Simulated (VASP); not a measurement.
A run of VASP 6.6.1 is set up as follows.

The input INCAR:

```
SYSTEM = NbC
  ALGO = Normal
  EDIFF = 1E-6
  ENCUT = 600
  GGA = PE
  GGA_COMPAT = .FALSE.
  ISIF = 2
  ISMEAR = 0
  ISYM = 0
  LASPH = .TRUE.
  LCHARG = .TRUE.
  LELF = .TRUE.
  LREAL = .FALSE.
  LVHAR = .TRUE.
  LWAVE = .FALSE.
  NBANDS = 16
  NELM = 120
  PREC = Accurate
  SIGMA = 0.1
```

Contents of KPOINTS:

```
Automatic mesh
0
Gamma
  4 4 4
  0.5 0.5 0.5
```

The input POSCAR:

```
NbC
1.0
    0.0000000000      2.2540454612      2.2540454612
    2.2540454612      0.0000000000      2.2540454612
    2.2540454612      2.2540454612      0.0000000000
Nb C
1 1
Direct
    0.0000000000      0.0000000000      0.0000000000
    0.5000000000      0.5000000000      0.5000000000
```

Potentials or basis: VASP PAW PBE potentials, release 64 (Nb_sv, C).

Run with:

```console
$ cat potpaw_PBE.64/Nb_sv/POTCAR potpaw_PBE.64/C/POTCAR > POTCAR
$ mpirun -np 1 vasp_std > vasp.out
```

(1) Predict the pressure.

(2) Estimate the band gap on the k mesh.

Answers

(1) -4.4 GPa.

(2) zero (an odd number of electrons rules out a gap without spin polarisation).

Caveat: the k points lie up to 0.60 Å⁻¹ apart, too coarse for converged energies and pressures of a metal; an odd number of electrons without spin polarisation forces a metal; a magnetic or distorted state may lie lower.

Time and hardware: the PBE single point behind this (2 atoms in its input) took 2.1 min (wall time) on one MPI rank of Intel Xeon 8259CL. The host was shared with other jobs.
